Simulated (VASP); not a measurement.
# CoMo (P-6m2) in VASP: further runs

Runs on CoMo. Level: LDA. Tasks: single point.

All numbers are computed with VASP 6.6.1; they aren't measurements. Logs are shortened: lines on timing, memory, paths and dates and some standing lists are left out, and cuts for length are marked.

## Step 1: The cell of the first run

It takes space group P-6m2 (No. 187, hexagonal). The conventional cell has a = 2.782 Å, b = 2.782 Å, c = 4.319 Å, α = 90.00°, β = 90.00°, γ = 120.00°. Co (site symmetry -6m2) has 6 Mo at 2.69 Å and 6 Co at 2.78 Å within 3.5 Å. Mo (site symmetry -6m2) has 6 Co at 2.69 Å and 6 Mo at 2.78 Å within 3.5 Å.

## Step 2: Single point, LDA (14.47 Å³/atom)

Contents of INCAR:

```
SYSTEM = CoMo
ALGO = Normal
EDIFF = 1E-6
ENCUT = 690
GGA_COMPAT = .FALSE.
ISIF = 2
ISMEAR = -1
LASPH = .TRUE.
LCHARG = .FALSE.
LREAL = .FALSE.
LWAVE = .FALSE.
NBANDS = 22
NELM = 120
PREC = Accurate
SIGMA = 0.05
```

Contents of KPOINTS:

```
k-points
0
G
  14 14 8
  0 0 0
```

Contents of POSCAR:

```
CoMo
1.0
    2.7819204892      0.0000000000      0.0000000000
   -1.3909602446      2.4092138150      0.0000000000
    0.0000000000      0.0000000000      4.3186656721
Co Mo
1 1
Direct
    0.6666666667      0.3333333333      0.5000000000
    0.3333333333      0.6666666667      0.0000000000
```

Potentials or basis: VASP PAW LDA potentials, release 64 (Co_sv, Mo_sv).

Launch:

```bash
$ cat potpaw_LDA.64/Co_sv/POTCAR potpaw_LDA.64/Mo_sv/POTCAR > POTCAR
$ mpirun -np 1 vasp_std > vasp.out
```

OUTCAR:

```text
SYSTEM = CoMo
   EDIFF = 1E-6
   ENCUT = 690
   ISIF = 2
   ISMEAR = -1
   LASPH = .TRUE.
   LREAL = .FALSE.
   NELM = 120
   PREC = Accurate

 ion  position               nearest neighbor table
   1  0.667  0.333  0.500-   2 2.69   2 2.69   2 2.69   2 2.69   2 2.69   2 2.69
   2  0.333  0.667  0.000-   1 2.69   1 2.69   1 2.69   1 2.69   1 2.69   1 2.69

  LATTYP: Found a hexagonal cell.
 ALAT       =     2.7819204892
 C/A-ratio  =     1.5524044231

  Lattice vectors:

 A1 = (   2.7819204892,   0.0000000000,   0.0000000000)
 A2 = (  -1.3909602446,   2.4092138150,   0.0000000000)
 A3 = (   0.0000000000,   0.0000000000,   4.3186656721)

Analysis of symmetry for initial positions (statically):
=====================================================================
 Subroutine PRICEL returns:
 Original cell was already a primitive cell.

 Routine SETGRP: Setting up the symmetry group for a
 hexagonal supercell.

 Subroutine GETGRP returns: Found 12 space group operations
 (whereof 12 operations were pure point group operations)
 out of a pool of 24 trial point group operations.

The static configuration has the point symmetry D_3h.

Analysis of symmetry for dynamics (positions and initial velocities):
=====================================================================
 Subroutine PRICEL returns:
 Original cell was already a primitive cell.

 Routine SETGRP: Setting up the symmetry group for a
 hexagonal supercell.

 Subroutine GETGRP returns: Found 12 space group operations
 (whereof 12 operations were pure point group operations)
 out of a pool of 24 trial point group operations.

The dynamic configuration has the point symmetry D_3h.

 Subroutine INISYM returns: Found 12 space group operations
 (whereof 12 operations are pure point group operations),
 and found     1 'primitive' translations

----------------------------------------------------------------------------------------

                                     Primitive cell

  volume of cell :      28.9447

  direct lattice vectors                    reciprocal lattice vectors
     2.781920489  0.000000000  0.000000000     0.359463904  0.207536582  0.000000000
    -1.390960245  2.409213815  0.000000000     0.000000000  0.415073164  0.000000000
     0.000000000  0.000000000  4.318665672     0.000000000  0.000000000  0.231553002

  length of vectors
     2.781920489  2.781920489  4.318665672     0.415073164  0.415073164  0.231553002

  position of ions in fractional coordinates (direct lattice)
     0.666666667  0.333333333  0.500000000
     0.333333333  0.666666667  0.000000000

  ion indices of the primitive-cell ions
   primitive index   ion index
                 1           1
                 2           2

----------------------------------------------------------------------------------------

 KPOINTS: k-points

Automatic generation of k-mesh.
 Grid dimensions read from file:
 generate k-points for:   14   14    8

 Generating k-lattice:

  Cartesian coordinates                     Fractional coordinates (reciprocal lattice)
     0.025675993  0.014824042  0.000000000     0.071428571  0.000000000  0.000000000
     0.000000000  0.029648083  0.000000000     0.000000000  0.071428571  0.000000000
     0.000000000  0.000000000  0.028944125     0.000000000  0.000000000  0.125000000

  Length of vectors
     0.029648083  0.029648083  0.028944125

  Shift w.r.t. Gamma in fractional coordinates (k-lattice)
     0.000000000  0.000000000  0.000000000

 Subroutine IBZKPT returns following result:
 ===========================================

 Found    120 irreducible k-points:

 Following reciprocal coordinates:
            Coordinates               Weight
  0.000000  0.000000  0.000000      1.000000
  0.071429 -0.000000  0.000000      6.000000
  0.142857 -0.000000  0.000000      6.000000
  0.214286 -0.000000  0.000000      6.000000
  0.285714  0.000000  0.000000      6.000000
  0.357143 -0.000000  0.000000      6.000000
[... 16 lines left out ...]
  0.285714  0.285714  0.000000      6.000000
  0.357143  0.285714  0.000000      6.000000
 [... further k-points ...]
   k-points           NKPTS =    120   k-points in BZ     NKDIM =    120   number of bands    NBANDS=     22
   number of dos      NEDOS =    301   number of ions     NIONS =      2
   total plane-waves  NPLWV =  23040
   dimension x,y,z NGX =    24 NGY =   24 NGZ =   40
   dimension x,y,z NGXF=    48 NGYF=   48 NGZF=   80
   ions per type =               1   1
   NGX,Y,Z   is equivalent  to a cutoff of  14.34, 14.34, 15.40 a.u.
   NGXF,Y,Z  is equivalent  to a cutoff of  28.68, 28.68, 30.80 a.u.
 SYSTEM =  CoMo
   PREC   = accura    normal or accurate (medium, high low for compatibility)
   ISTART =      0    job   : 0-new  1-cont  2-samecut
   ICHARG =      2    charge: 1-file 2-atom 10-const
   ISPIN  =      1    spin polarized calculation?
   LNONCOLLINEAR =      F non collinear calculations
   LSORBIT =      F    spin-orbit coupling
   LASPH  =      T    aspherical Exc in radial PAW
   ENCUT  =  690.0 eV  50.71 Ry    7.12 a.u.   5.96  5.96  9.25*2*pi/ulx,y,z
   NELM   =    120;   NELMIN=  2; NELMDL= -5     # of ELM steps
   EDIFF  = 0.1E-05   stopping-criterion for ELM
   LREAL  =      F    real-space projection
   EDIFFG = 0.1E-04   stopping-criterion for IOM
   NSW    =      0    number of steps for IOM
   IBRION =     -1    ionic relax: 0-MD 1-quasi-New 2-CG
   NFREE  =      0    steps in history (QN), initial steepest desc. (CG)
   ISIF   =      2    stress and relaxation
   ISYM   =      2    0-nonsym 1-usesym 2-fastsym
   POTIM  = 0.5000    time-step for ionic-motion
   TEBEG  =    0.0;   TEEND  =   0.0 temperature during run
   PSTRESS=    0.0 pullay stress
   NELECT =      31.0000    total number of electrons
   NUPDOWN=      -1.0000    fix difference up-down
   EMIN   =  10.00;   EMAX   =-10.00  energy-range for DOS
   EFERMI =   0.00;   METHOD = LEGACY
   ISMEAR =    -1;   SIGMA  =   0.05  broadening in eV -4-tet -1-fermi 0-gaus
   EFERMI_NEDOS =   21; number of points for ismear=-14 and -15
   IALGO  =     38    algorithm
   IMIX   =      4    mixing-type and parameters
     AMIX     =   0.40;   BMIX     =  1.00
     AMIX_MAG =   1.60;   BMIX_MAG =  1.00
  volume/ion in A,a.u.               =      14.47        97.66
  Fermi-wavevector in a.u.,A,eV,Ry     =   1.674964  3.165223 38.171211  2.805505
  Thomas-Fermi vector in A             =   2.759667
   LORBIT       =      0    0 simple, 1 ext, 2 COOP (PROOUT), +10 PAW based schemes
   GGA     = CA    functional components
   LHFCALC =     F    Hartree Fock is set to
   AEXX    =    0.0000 exact exchange contribution
   IVDW    =     0    specifies the selected vdW correction
   LEPSILON=     F    determine dielectric tensor
   LRPA    =     F    only Hartree local field effects (RPA)
 non-spin polarized calculation
  energy-cutoff  :      690.00
  volume of cell :       28.94
 maximum number of plane-waves:      1207
 NGX is ok and might be reduce to    24
   NGX = 11   NGY = 11   NGZ = 19

 number of electron      31.0000013 magnetization

 Free energy of the ion-electron system (eV)
  ---------------------------------------------------
  ext. energy  EPLUGINS =         0.00000000
  ---------------------------------------------------
  free energy    TOTEN  =       -19.59160975 eV

  energy without entropy =      -19.56720938  energy(sigma->0) =      -19.57940957

 E-fermi :  10.4232     XC(G=0): -13.3513

 val. band max:       10.4219048048   @ k =   0.1429   0.1429   0.1250
 cond. band min:      10.4333854351   @ k =   0.3571   0.2143   0.3750
 fundamental gap:      0.0114806302
 Fermi energy:        10.4232036249

 k-point     1 :       0.0000    0.0000    0.0000
  band No.  band energies     occupation
      1     -83.2175      2.00000
      2     -50.1054      2.00000
      3     -47.1712      2.00000
      4     -46.9651      2.00000
      5     -46.9651      2.00000
      6     -24.4029      2.00000
[... 14 lines left out ...]
     21      19.6114      0.00000
     22      24.6856      0.00000

 k-point     2 :       0.0714   -0.0000    0.0000
  band No.  band energies     occupation
      1     -83.2171      2.00000
      2     -50.0964      2.00000
      3     -47.1708      2.00000
      4     -46.9688      2.00000
      5     -46.9661      2.00000
      6     -24.3943      2.00000
[... 14 lines left out ...]
     21      19.6041      0.00000
     22      25.0469      0.00000

 k-point     3 :       0.1429   -0.0000    0.0000
  band No.  band energies     occupation
      1     -83.2159      2.00000
      2     -50.0713      2.00000
      3     -47.1695      2.00000
      4     -46.9792      2.00000
      5     -46.9687      2.00000
      6     -24.3701      2.00000
[... 14 lines left out ...]
     21      19.5792      0.00000
     22      25.2755      0.00000

 k-point     4 :       0.2143   -0.0000    0.0000
  band No.  band energies     occupation
      1     -83.2142      2.00000
      2     -50.0348      2.00000
      3     -47.1675      2.00000
      4     -46.9942      2.00000
      5     -46.9726      2.00000
      6     -24.3349      2.00000
[... 14 lines left out ...]
     21      19.5239      0.00000
     22      23.1950      0.00000

 k-point     5 :       0.2857    0.0000    0.0000
  band No.  band energies     occupation
      1     -83.2124      2.00000
      2     -49.9940      2.00000
      3     -47.1653      2.00000
      4     -47.0109      2.00000
      5     -46.9769      2.00000
      6     -24.4169      2.00000
[... 14 lines left out ...]
     21      19.3459      0.00000
     22      21.1059      0.00000

 k-point     6 :       0.3571   -0.0000    0.0000
  band No.  band energies     occupation
      1     -83.2107      2.00000
      2     -49.9570      2.00000
      3     -47.1631      2.00000
      4     -47.0255      2.00000
      5     -46.9807      2.00000
      6     -24.6435      2.00000
[... 14 lines left out ...]
     21      18.8860      0.00000
     22      20.0849      0.00000

 k-point     7 :       0.4286   -0.0000    0.0000
  band No.  band energies     occupation
      1     -83.2096      2.00000
      2     -49.9312      2.00000
      3     -47.1617      2.00000
      4     -47.0358      2.00000
      5     -46.9834      2.00000
      6     -24.7976      2.00000
[... 324 lines left out ...]
      6     -24.5704      2.00000
[... 14 lines left out ...]
     21      19.8107      0.00000
     22      19.9527      0.00000

 k-point    21 :       0.2857    0.2143    0.0000
  band No.  band energies     occupation
      1     -83.2091      2.00000
      2     -49.9221      2.00000
      3     -47.1613      2.00000
      4     -47.0267      2.00000
      5     -46.9972      2.00000
      6     -24.6537      2.00000
[... 14 lines left out ...]
     21      19.1534      0.00000
     22      21.1203      0.00000

 k-point    22 :       0.3571    0.2143    0.0000
  band No.  band energies     occupation
      1     -83.2085      2.00000
      2     -49.9080      2.00000
      3     -47.1605      2.00000
      4     -47.0295      2.00000
      5     -47.0016      2.00000
      6     -24.6939      2.00000
[... 14 lines left out ...]
     21      18.6290      0.00000
     22      22.0724      0.00000

 k-point    23 :       0.2857    0.2857    0.0000
  band No.  band energies     occupation
      1     -83.2084      2.00000
      2     -49.9059      2.00000
      3     -47.1605      2.00000
      4     -47.0254      2.00000
      5     -47.0067      2.00000
      6     -24.6290      2.00000
[... 14 lines left out ...]
     21      17.6395      0.00000
     22      22.5307      0.00000

 k-point    24 :       0.3571    0.2857    0.0000
  band No.  band energies     occupation
      1     -83.2082      2.00000
      2     -49.9002      2.00000
      3     -47.1602      2.00000
      4     -47.0230      2.00000
      5     -47.0119      2.00000
      6     -24.5909      2.00000
[... 14 lines left out ...]
     21      17.2675      0.00000
     22      23.3891      0.00000

 [... further k-points ...]

------------------------ aborting loop because EDIFF is reached ----------------------------------------

  FORCE on cell =-STRESS in cart. coord.  units (eV):
  Direction    XX          YY          ZZ          XY          YZ          ZX
  --------------------------------------------------------------------------------------
  -------------------------------------------------------------------------------------
  Total       -5.3990625     -5.3990625     -5.4993195      0.0000000      0.0000000      0.0000000
  in kB     -298.8541527   -298.8541528   -304.4036728      0.0000000      0.0000000      0.0000000
  external PRESSURE =    -300.7039928 kB  Pullay stress =       0.0000000 kB

 VOLUME and BASIS-vectors are now :
 -----------------------------------------------------------------------------
  energy-cutoff  :      690.00
  volume of cell :       28.94
      direct lattice vectors                 reciprocal lattice vectors
     2.781920489  0.000000000  0.000000000     0.359463904  0.207536582  0.000000000
    -1.390960245  2.409213815  0.000000000     0.000000000  0.415073164  0.000000000
     0.000000000  0.000000000  4.318665672     0.000000000  0.000000000  0.231553002

 POSITION                                       TOTAL-FORCE (eV/Angst)
 -----------------------------------------------------------------------------------
      1.39096      0.80307      2.15933         0.000000     -0.000000      0.000000
     -0.00000      1.60614      0.00000        -0.000000      0.000000      0.000000
 -----------------------------------------------------------------------------------
    total drift:                               -0.000000      0.000000      0.000000

  FREE ENERGIE OF THE ION-ELECTRON SYSTEM (eV)
  ---------------------------------------------------
  free  energy   TOTEN  =       -19.5916097524 eV

  energy  without entropy=      -19.5672093821  energy(sigma->0) =      -19.57940957
```

Run time: 55 s. Hardware: 1 thread of Intel Xeon Platinum 8488C (Sapphire Rapids), shared host; peak memory 0.23 GiB.

What came out:

| Quantity | Value |
| --- | --- |
| Free energy | -19.5916 eV |
| Pressure | -30.1 GPa |
| Band gap on the k mesh | zero (an odd number of electrons rules out a gap without spin polarisation) |

Caveat: the cell stands under tension; the run has no spin polarisation. Spin polarisation is off, so any magnetic state and its effect on volume and gap are missing.

## Step 3: Single point, LDA (9.47 Å³/atom)

This run uses another cell than the first one, of 9.47 Å³/atom.

Contents of INCAR:

```
SYSTEM = CoMo
PREC = Accurate
ENCUT = 690
EDIFF = 1E-6
ISMEAR = -1
SIGMA = 0.05
LREAL = .FALSE.
LASPH = .TRUE.
NELM = 120
ALGO = Normal
ISIF = 2
LWAVE = .FALSE.
LCHARG = .FALSE.
NBANDS = 22
GGA_COMPAT = .FALSE.
```

Contents of KPOINTS:

```
regular mesh
0
G
  14 14 8
  0 0 0
```

Contents of POSCAR:

```
CoMo
1.0
    2.4154125412      0.0000000000      0.0000000000
   -1.2077062706      2.0918086213      0.0000000000
    0.0000000000      0.0000000000      3.7496971126
Co Mo
1 1
Direct
    0.6666666667      0.3333333333      0.5000000000
    0.3333333333      0.6666666667      0.0000000000
```

Potentials or basis: VASP PAW LDA potentials, release 64 (Co_sv, Mo_sv).

Launch:

```bash
$ cat potpaw_LDA.64/Co_sv/POTCAR potpaw_LDA.64/Mo_sv/POTCAR > POTCAR
$ mpirun -np 1 vasp_std > vasp.out
```

It took 80 s on 1 thread of Intel Xeon Platinum 8259CL at 2.50GHz (Skylake/Cascade Lake), shared host; peak memory 0.19 GiB.

The run converged. Its results:

```yaml
Free_energy: -17.9291 eV
Pressure: 138.4 GPa
Band_gap_on_the_k_mesh: zero (an odd number of electrons rules out a gap without spin polarisation)
```

Stress tensor (GPa, compression positive):
```
136.36   0.00   0.00
  0.00 136.36   0.00
  0.00   0.00 142.49
```

Levels at points of the mesh, in eV from the Fermi level:
```csv
k point,band 13,band 14,band 15,band 16,band 17,band 18
"(0.00, 0.00, 0.00)",-2.10,-1.63,-1.63,-1.14,-1.14,2.75
"(0.50, 0.00, 0.00)",-1.96,-1.73,-1.25,0.18,4.00,4.79
"(0.00, 0.00, 0.50)",-2.59,-2.59,-2.47,-2.35,0.46,0.46
"(0.50, 0.00, 0.50)",-1.67,-0.35,0.09,1.39,2.97,3.20
```

Caveat: the stress differs along the axes, from 136 to 142 GPa; the run has no spin polarisation. Spin polarisation is off, so any magnetic state and its effect on volume and gap are missing.

## Step 4: Single point, LDA (15.52 Å³/atom)

This run uses another cell than the first one, of 15.52 Å³/atom.

INCAR: that of step 3 with these lines changed.

```diff
@@ -12,3 +12,5 @@
 LWAVE = .FALSE.
-LCHARG = .FALSE.
+LCHARG = .TRUE.
+LELF = .TRUE.
+LVHAR = .TRUE.
 NBANDS = 22
```

KPOINTS is that of step 3.

Contents of POSCAR:

```
CoMo
1.0
    2.8477890811      0.0000000000      0.0000000000
   -1.4238945405      2.4662576888      0.0000000000
    0.0000000000      0.0000000000      4.4209203655
Co Mo
1 1
Direct
    0.6666666667      0.3333333333      0.5000000000
    0.3333333333      0.6666666667      0.0000000000
```

Launch:

```bash
$ cat potpaw_LDA.64/Co_sv/POTCAR potpaw_LDA.64/Mo_sv/POTCAR > POTCAR
$ mpirun -np 1 vasp_std > vasp.out
```

It took 45 s on 1 thread of Intel Xeon 6975P-C (Granite Rapids), shared host; peak memory 0.24 GiB.

Results (log left out):

```
Free energy            : -19.1433 eV
Pressure               : -38.1 GPa
Band gap on the k mesh : zero (an odd number of electrons rules out a gap without spin polarisation)
```

Stress tensor (GPa, compression positive):
```
-37.94   0.00   0.00
  0.00 -37.94   0.00
  0.00   0.00 -38.43
```

Levels at points of the mesh, in eV from the Fermi level:
| k point | band 14 | band 15 | band 16 | band 17 | band 18 | band 19 |
| --- | --- | --- | --- | --- | --- | --- |
| (0.00, 0.00, 0.00) | -0.73 | -0.73 | -0.31 | -0.31 | 1.22 | 2.30 |
| (0.50, 0.00, 0.00) | -0.91 | -0.55 | 0.09 | 2.15 | 2.17 | 3.94 |
| (0.00, 0.00, 0.50) | -1.19 | -1.18 | -1.18 | 0.38 | 0.38 | 2.25 |
| (0.50, 0.00, 0.50) | -0.13 | 0.05 | 1.00 | 1.51 | 1.89 | 3.29 |

Caveat: the cell stands under tension; the run has no spin polarisation. Spin polarisation is off, so any magnetic state and its effect on volume and gap are missing.

## Step 5: Summary

```tsv
cell	gap on the mesh (eV)	pressure (GPa)
a = 2.782, b = 2.782, c = 4.319 Å, angles 90.0, 90.0, 120.0°, 2 atoms	none	-30.1
a = 2.415, b = 2.415, c = 3.750 Å, angles 90.0, 90.0, 120.0°, 2 atoms	none	138.4
a = 2.848, b = 2.848, c = 4.421 Å, angles 90.0, 90.0, 120.0°, 2 atoms	none	-38.1
```

Alike in all rows: task single point; level LDA; potentials or basis VASP PAW LDA potentials, release 64 (Co_sv, Mo_sv); no spin polarisation; k mesh 14 × 14 × 8; cutoff (eV) 690; smearing fermi-dirac 0.05 eV.

Caveats: the run has no spin polarisation; the cell stands under tension (at least some runs); the stress differs along the axes, from 136 to 142 GPa (at least some runs).

Absolute energies hang on the potentials; compare differences alone.
